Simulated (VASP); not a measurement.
# IrS in VASP: settings compared

IrS is run at these levels: r2SCAN, r2SCAN+U; tasks: single point.

Everything below comes from runs of VASP 6.6.1. Logs are shortened: lines on timing, memory, paths and dates and some standing lists are left out, and cuts for length are marked.

### Step 1. The cell of the first run

It takes space group I4/mmm (No. 139, tetragonal). Conventional cell: a = 3.480 Å, b = 3.480 Å, c = 5.019 Å, α = 90.00°, β = 90.00°, γ = 90.00°. Ir (site symmetry 4/mmm) has 6 S at 2.46 to 2.51 Å within 3.2 Å. S (site symmetry 4/mmm) has 6 Ir at 2.46 to 2.51 Å within 3.2 Å.

### Step 2. Single point, r2SCAN

File POSCAR:

```
IrS
1.0
    0.0000000000      2.4605182162      2.5097285805
    2.4605182162      0.0000000000      2.5097285805
    2.4605182162      2.4605182162      0.0000000000
Ir S
1 1
Direct
    0.5000000000      0.5000000000      0.5000000000
    0.0000000000      0.0000000000      0.0000000000
```

File INCAR.step1:

```
ALGO = Normal
EDIFF = 1E-5
ENCUT = 620
GGA = PE
GGA_COMPAT = False
ISMEAR = 0
LASPH = True
LCHARG = False
LREAL = False
LWAVE = True
NBANDS = 18
NELM = 120
PREC = Accurate
SIGMA = 0.05
```

File INCAR.step2:

```
ALGO = Normal
EDIFF = 1E-6
ENCUT = 620
GGA_COMPAT = False
ISIF = 2
ISMEAR = 0
ISTART = 1
LASPH = True
LCHARG = True
LELF = True
LMIXTAU = True
LREAL = False
LVHAR = True
LWAVE = False
METAGGA = R2SCAN
NBANDS = 18
NELM = 120
PREC = Accurate
SIGMA = 0.05
```

File KPOINTS:

```
k-points
0
Gamma
  12 12 12
```

Potentials or basis: VASP PAW PBE potentials, release 64 (Ir_sv_GW, S).

On the command line:

```console
$ cat potpaw_PBE.64/Ir_sv_GW/POTCAR potpaw_PBE.64/S/POTCAR > POTCAR
$ cp INCAR.step1 INCAR
$ mpirun -np 1 vasp_std > vasp.out
$ cp INCAR.step2 INCAR
$ mpirun -np 1 vasp_std > vasp.out
```

OUTCAR:

```text
EDIFF = 1E-6
   ENCUT = 620
   ISIF = 2
   ISMEAR = 0
   ISTART = 1
   LASPH = True
   LREAL = False
   METAGGA = R2SCAN
   NELM = 120
   PREC = Accurate

 ion  position               nearest neighbor table
   1  0.500  0.500  0.500-   2 2.46   2 2.46   2 2.46   2 2.46   2 2.51   2 2.51
   2  0.000  0.000  0.000-   1 2.46   1 2.46   1 2.46   1 2.46   1 2.51   1 2.51

  LATTYP: Found a body centered tetragonal cell.
 ALAT       =     3.4796982318
 C/A-ratio  =     1.4424978336

  Lattice vectors:

 A1 = (  -2.4605182162,   0.0000000000,   2.5097285805)
 A2 = (   2.4605182162,   0.0000000000,   2.5097285805)
 A3 = (   0.0000000000,   2.4605182162,  -2.5097285805)

Analysis of symmetry for initial positions (statically):
=====================================================================
 Subroutine PRICEL returns:
 Original cell was already a primitive cell.

 Routine SETGRP: Setting up the symmetry group for a
 body centered tetragonal supercell.

 Subroutine GETGRP returns: Found 16 space group operations
 (whereof 16 operations were pure point group operations)
 out of a pool of 16 trial point group operations.

The static configuration has the point symmetry D_4h.

Analysis of symmetry for dynamics (positions and initial velocities):
=====================================================================
 Subroutine PRICEL returns:
 Original cell was already a primitive cell.

 Routine SETGRP: Setting up the symmetry group for a
 body centered tetragonal supercell.

 Subroutine GETGRP returns: Found 16 space group operations
 (whereof 16 operations were pure point group operations)
 out of a pool of 16 trial point group operations.

The dynamic configuration has the point symmetry D_4h.

 Subroutine INISYM returns: Found 16 space group operations
 (whereof 16 operations are pure point group operations),
 and found     1 'primitive' translations

----------------------------------------------------------------------------------------

                                     Primitive cell

  volume of cell :      30.3885

  direct lattice vectors                    reciprocal lattice vectors
     0.000000000  2.460518216  2.509728581    -0.203209225  0.203209225  0.199224730
     2.460518216  0.000000000  2.509728581     0.203209225 -0.203209225  0.199224730
     2.460518216  2.460518216  0.000000000     0.203209225  0.203209225 -0.199224730

  length of vectors
     3.514667472  3.514667472  3.479698232     0.349683388  0.349683388  0.349683388

  position of ions in fractional coordinates (direct lattice)
     0.500000000  0.500000000  0.500000000
     0.000000000  0.000000000  0.000000000

  ion indices of the primitive-cell ions
   primitive index   ion index
                 1           1
                 2           2

----------------------------------------------------------------------------------------

 KPOINTS: k-points

Automatic generation of k-mesh.
 Grid dimensions read from file:
 generate k-points for:   12   12   12

 Generating k-lattice:

  Cartesian coordinates                     Fractional coordinates (reciprocal lattice)
    -0.016934102  0.016934102  0.016602061     0.083333333 -0.000000000  0.000000000
     0.016934102 -0.016934102  0.016602061    -0.000000000  0.083333333  0.000000000
     0.016934102  0.016934102 -0.016602061     0.000000000  0.000000000  0.083333333

  Length of vectors
     0.029140282  0.029140282  0.029140282

  Shift w.r.t. Gamma in fractional coordinates (k-lattice)
     0.000000000  0.000000000  0.000000000

 Subroutine IBZKPT returns following result:
 ===========================================

 Found    163 irreducible k-points:

 Following reciprocal coordinates:
            Coordinates               Weight
  0.000000  0.000000  0.000000      1.000000
  0.083333 -0.000000  0.000000      8.000000
  0.166667 -0.000000  0.000000      8.000000
  0.250000 -0.000000  0.000000      8.000000
  0.333333 -0.000000  0.000000      8.000000
  0.416667 -0.000000  0.000000      8.000000
[... 16 lines left out ...]
  0.500000  0.166667  0.000000      8.000000
 -0.416667  0.166667  0.000000      8.000000
 [... further k-points ...]
   k-points           NKPTS =    163   k-points in BZ     NKDIM =    163   number of bands    NBANDS=     18
   number of dos      NEDOS =    301   number of ions     NIONS =      2
   total plane-waves  NPLWV =  25200
   dimension x,y,z NGX =    30 NGY =   30 NGZ =   28
   dimension x,y,z NGXF=    60 NGYF=   60 NGZF=   56
   ions per type =               1   1
   NGX,Y,Z   is equivalent  to a cutoff of  14.19, 14.19, 13.38 a.u.
   NGXF,Y,Z  is equivalent  to a cutoff of  28.38, 28.38, 26.75 a.u.
 SYSTEM =  unknown system
   PREC   = accura    normal or accurate (medium, high low for compatibility)
   ISTART =      1    job   : 0-new  1-cont  2-samecut
   ICHARG =      0    charge: 1-file 2-atom 10-const
   ISPIN  =      1    spin polarized calculation?
   LNONCOLLINEAR =      F non collinear calculations
   LSORBIT =      F    spin-orbit coupling
   LASPH  =      T    aspherical Exc in radial PAW
   ENCUT  =  620.0 eV  45.57 Ry    6.75 a.u.   7.14  7.14  7.06*2*pi/ulx,y,z
   NELM   =    120;   NELMIN=  2; NELMDL=  0     # of ELM steps
   EDIFF  = 0.1E-05   stopping-criterion for ELM
   LREAL  =      F    real-space projection
   EDIFFG = 0.1E-04   stopping-criterion for IOM
   NSW    =      0    number of steps for IOM
   IBRION =     -1    ionic relax: 0-MD 1-quasi-New 2-CG
   NFREE  =      0    steps in history (QN), initial steepest desc. (CG)
   ISIF   =      2    stress and relaxation
   ISYM   =      2    0-nonsym 1-usesym 2-fastsym
   POTIM  = 0.5000    time-step for ionic-motion
   TEBEG  =    0.0;   TEEND  =   0.0 temperature during run
   PSTRESS=    0.0 pullay stress
   NELECT =      23.0000    total number of electrons
   NUPDOWN=      -1.0000    fix difference up-down
   EMIN   =  10.00;   EMAX   =-10.00  energy-range for DOS
   EFERMI =   0.00;   METHOD = LEGACY
   ISMEAR =     0;   SIGMA  =   0.05  broadening in eV -4-tet -1-fermi 0-gaus
   EFERMI_NEDOS =   21; number of points for ismear=-14 and -15
   IALGO  =     38    algorithm
   IMIX   =      4    mixing-type and parameters
     AMIX     =   0.40;   BMIX     =  1.00
     AMIX_MAG =   1.60;   BMIX_MAG =  1.00
  volume/ion in A,a.u.               =      15.19       102.54
  Fermi-wavevector in a.u.,A,eV,Ry     =   1.491927  2.819333 30.284461  2.225845
  Thomas-Fermi vector in A             =   2.604520
   LORBIT       =      0    0 simple, 1 ext, 2 COOP (PROOUT), +10 PAW based schemes
   METAGGA = R2SCAN    functional components
   LHFCALC =     F    Hartree Fock is set to
   AEXX    =    0.0000 exact exchange contribution
   IVDW    =     0    specifies the selected vdW correction
   LEPSILON=     F    determine dielectric tensor
   LRPA    =     F    only Hartree local field effects (RPA)
 non-spin polarized calculation
 Gauss-broadening in eV      SIGMA  =   0.05
  energy-cutoff  :      620.00
  volume of cell :       30.39
 maximum number of plane-waves:      1076
 NGX is ok and might be reduce to    30

 number of electron      23.0000000 magnetization

 Free energy of the ion-electron system (eV)
  ---------------------------------------------------
  ext. energy  EPLUGINS =         0.00000000
  ---------------------------------------------------
  free energy    TOTEN  =       -60.23522057 eV

  energy without entropy =      -60.23350666  energy(sigma->0) =      -60.23436361

 E-fermi :   9.7377     XC(G=0): -13.3817

 val. band max:        9.7307812483   @ k =  -0.4167   0.3333   0.1667
 cond. band min:       9.7395978318   @ k =   0.1667   0.0833   0.0000
 fundamental gap:      0.0088165836
 Fermi energy:         9.7377482473

 k-point     1 :       0.0000    0.0000    0.0000
  band No.  band energies     occupation
      1     -83.9479      2.00000
      2     -40.2518      2.00000
      3     -40.2518      2.00000
      4     -40.2157      2.00000
      5      -7.0251      2.00000
      6       6.5193      2.00000
[... 10 lines left out ...]
     17      22.7417      0.00000
     18      22.9035      0.00000

 k-point     2 :       0.0833   -0.0000    0.0000
  band No.  band energies     occupation
      1     -83.9478      2.00000
      2     -40.2545      2.00000
      3     -40.2522      2.00000
      4     -40.2172      2.00000
      5      -6.9194      2.00000
      6       5.9264      2.00000
[... 10 lines left out ...]
     17      22.4908      0.00000
     18      22.6911      0.00000

 k-point     3 :       0.1667   -0.0000    0.0000
  band No.  band energies     occupation
      1     -83.9475      2.00000
      2     -40.2626      2.00000
      3     -40.2533      2.00000
      4     -40.2206      2.00000
      5      -6.6135      2.00000
      6       4.6709      2.00000
[... 10 lines left out ...]
     17      21.5879      0.00000
     18      23.0516      0.00000

 k-point     4 :       0.2500   -0.0000    0.0000
  band No.  band energies     occupation
      1     -83.9473      2.00000
      2     -40.2746      2.00000
      3     -40.2549      2.00000
      4     -40.2245      2.00000
      5      -6.1434      2.00000
      6       3.3031      2.00000
[... 375 lines left out ...]
      4     -40.2381      2.00000
      5      -5.3891      2.00000
      6       1.9807      2.00000
[... 10 lines left out ...]
     17      20.0631      0.00000
     18      23.6733      0.00000

 k-point    23 :       0.5000    0.1667    0.0000
  band No.  band energies     occupation
      1     -83.9465      2.00000
      2     -40.2923      2.00000
      3     -40.2612      2.00000
      4     -40.2389      2.00000
      5      -5.0321      2.00000
      6       1.4544      2.00000
[... 10 lines left out ...]
     17      19.9672      0.00000
     18      23.8100      0.00000

 k-point    24 :      -0.4167    0.1667    0.0000
  band No.  band energies     occupation
      1     -83.9465      2.00000
      2     -40.2961      2.00000
      3     -40.2600      2.00000
      4     -40.2382      2.00000
      5      -4.9252      2.00000
      6       1.2548      2.00000
[... 10 lines left out ...]
     17      19.7118      0.00000
     18      22.8430      0.00000

 [... further k-points ...]

------------------------ aborting loop because EDIFF is reached ----------------------------------------

  FORCE on cell =-STRESS in cart. coord.  units (eV):
  Direction    XX          YY          ZZ          XY          YZ          ZX
  --------------------------------------------------------------------------------------
  -------------------------------------------------------------------------------------
  Total       -0.5503790     -0.5503790     -1.3216325      0.0000000     -0.0000000      0.0000000
  in kB      -29.0176680    -29.0176680    -69.6805170      0.0000000     -0.0000000      0.0000000
  external PRESSURE =     -42.5719510 kB  Pullay stress =       0.0000000 kB

 VOLUME and BASIS-vectors are now :
 -----------------------------------------------------------------------------
  energy-cutoff  :      620.00
  volume of cell :       30.39
      direct lattice vectors                 reciprocal lattice vectors
     0.000000000  2.460518216  2.509728581    -0.203209225  0.203209225  0.199224730
     2.460518216  0.000000000  2.509728581     0.203209225 -0.203209225  0.199224730
     2.460518216  2.460518216  0.000000000     0.203209225  0.203209225 -0.199224730

 POSITION                                       TOTAL-FORCE (eV/Angst)
 -----------------------------------------------------------------------------------
      2.46052      2.46052      2.50973         0.000000      0.000000      0.000000
      0.00000      0.00000      0.00000        -0.000000     -0.000000      0.000000
 -----------------------------------------------------------------------------------
    total drift:                                0.000000     -0.000000      0.000000

  FREE ENERGIE OF THE ION-ELECTRON SYSTEM (eV)
  ---------------------------------------------------
  free  energy   TOTEN  =       -60.2352205731 eV

  energy  without entropy=      -60.2335066559  energy(sigma->0) =      -60.23436361
```

It took 4.5 min on 1 thread of Intel Xeon 6975P-C (Granite Rapids), shared host; peak memory 0.27 GiB.

What came out:

```
Free energy            : -60.2352 eV
Pressure               : -4.3 GPa
Band gap on the k mesh : zero (an odd number of electrons rules out a gap without spin polarisation)
```

Caveat: the cell stands under tension; the PAW data sets were made with another functional, which shifts forces and pressure a little; spin-orbit coupling is left out, which moves the levels of the heavy elements; an odd number of electrons without spin polarisation forces a metal; a magnetic or distorted state may lie lower.

### Step 3. Single point, r2SCAN+U

This run uses another cell than the first one, of 14.90 Å³/atom.

File POSCAR:

```
IrS
1.0
    0.0000000000      2.4605182162      2.4605182162
    2.4605182162      0.0000000000      2.4605182162
    2.4605182162      2.4605182162      0.0000000000
Ir S
1 1
Direct
    0.5000000000      0.5000000000      0.5000000000
    0.0000000000      0.0000000000      0.0000000000
```

File INCAR.step1:

```
SYSTEM = IrS
PREC = Accurate
ENCUT = 620
ISMEAR = 0
SIGMA = 0.05
LREAL = .FALSE.
LASPH = .TRUE.
NELM = 200
LMAXMIX = 4
LDAU = .TRUE.
LDAUTYPE = 2
LDAUL = 2 -1
LDAUU = 4 0
LDAUJ = 0 0
NBANDS = 18
GGA = PE
ALGO = Normal
EDIFF = 1E-5
LWAVE = .TRUE.
LCHARG = .FALSE.
GGA_COMPAT = .FALSE.
```

File INCAR.step2:

```
SYSTEM = IrS
PREC = Accurate
ENCUT = 620
EDIFF = 1E-6
ISMEAR = 0
SIGMA = 0.05
LREAL = .FALSE.
LASPH = .TRUE.
NELM = 200
ALGO = Normal
ISIF = 2
LWAVE = .FALSE.
LCHARG = .FALSE.
LMAXMIX = 4
LDAU = .TRUE.
LDAUTYPE = 2
LDAUL = 2 -1
LDAUU = 4 0
LDAUJ = 0 0
LDAUPRINT = 1
METAGGA = R2SCAN
LMIXTAU = .TRUE.
NBANDS = 18
ISTART = 1
GGA_COMPAT = .FALSE.
```

File KPOINTS:

```
regular mesh
0
G
  12 12 12
  0 0 0
```

Potentials or basis: VASP PAW PBE potentials, release 64 (Ir_sv_GW, S).

On the command line:

```console
$ cat potpaw_PBE.64/Ir_sv_GW/POTCAR potpaw_PBE.64/S/POTCAR > POTCAR
$ cp INCAR.step1 INCAR
$ mpirun -np 1 vasp_std > vasp.out
$ cp INCAR.step2 INCAR
$ mpirun -np 1 vasp_std > vasp.out
```

Run time: 3.6 min. Hardware: 1 thread of Intel Xeon Platinum 8259CL at 2.50GHz (Skylake/Cascade Lake), shared host; peak memory 0.2 GiB.

It converged, with:

```yaml
Free_energy: -56.4022 eV
Pressure: 1.9 GPa
Band_gap_on_the_k_mesh: zero (an odd number of electrons rules out a gap without spin polarisation)
```

Levels at points of the mesh, in eV from the Fermi level:
```tsv
k point	band 8	band 9	band 10	band 11	band 12	band 13	band 14	band 15	band 16	band 17
(0.00, 0.00, 0.00)	-4.14	-2.62	-2.62	-2.52	-2.52	-2.52	3.38	10.98	12.79	12.79
(0.50, 0.00, 0.00)	-6.53	-2.27	-2.27	-1.59	3.67	4.70	4.70	6.86	6.86	11.38
(0.50, 0.50, 0.00)	-4.17	-4.17	-1.92	-1.92	-1.75	0.16	2.09	10.34	12.51	15.15
```

Eigenvalues of the final occupation matrices:
```
    site  spin  trace               eigenvalues
site 1 d     1   3.35  0.44 0.44 0.83 0.83 0.83
site 1 d     2   3.35  0.44 0.44 0.83 0.83 0.83
```

Caveat: the PAW data sets were made with another functional, which shifts forces and pressure a little; spin-orbit coupling is left out, which moves the levels of the heavy elements; an odd number of electrons without spin polarisation forces a metal; a magnetic or distorted state may lie lower; U without spin polarisation on a metal has little footing.

The gap in the log of VASP goes by the Fermi energy; the results here count the filled bands.